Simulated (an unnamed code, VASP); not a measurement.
**SnO: VASP beside the unnamed code**

```
CELL_PARAMETERS angstrom
3.76230 0.00000 0.00000
0.00000 3.76230 0.00000
0.00000 0.00000 4.67134
ATOMIC_POSITIONS crystal
Sn 0.50000 0.00000 0.24580
Sn 0.00000 0.50000 0.75420
O 0.00000 0.00000 0.00000
O 0.50000 0.50000 0.00000
```

Alike in both runs: task relaxation of cell and atoms; functional LDA; k mesh 10 × 10 × 8; occupations gaussian, width 0.1 eV; no spin polarisation.

```csv
,VASP,unnamed code
version,VASP 6.6.1,unnamed code
potentials or method,"VASP PAW LDA potentials, release 64 (Sn_d, O)","scalar-relativistic, plane waves, PAW"
plane-wave cutoff (eV),600,420
valence electrons in the cell,40,40
```

```tsv
	VASP	unnamed code	unnamed code less VASP
gap on the k mesh at the Fermi level, each at its own relaxed structure (eV)	none	none	-
relaxed volume (Å³/atom)	16.45	16.51	+0.056
relaxed length of the cell vector where the two differ most in proportion (Å)	4.637	4.657	+0.0205
```

The unnamed code warns that its potentials were made for another functional, while VASP's fit it. LDA's correlation is that of Perdew and Zunger in VASP and of Perdew and Wang (1992) in the unnamed code. A gap of «none» marks a metal or a gap that the smearing closes.

Time and hardware:

|  | VASP | unnamed code |
| --- | --- | --- |
| wall time | not given | 9.7 s |
| run on | 1 core | 4 threads |
| processor | virtual AMD Turin | Intel Xeon Platinum 8488C (Sapphire Rapids) |
| launch command | `mpirun -np 1 vasp_std > vasp.out` | `dft run input.yaml --threads 4 --pin off --max-ram 10240MiB --backend cpu --events-out ev --progress --plain --runs-dir out` |

Each time is that of a single run on a shared host, so it is rough. The unnamed code's time covers its whole relaxation, of 5 steps. The unnamed code was a development build.
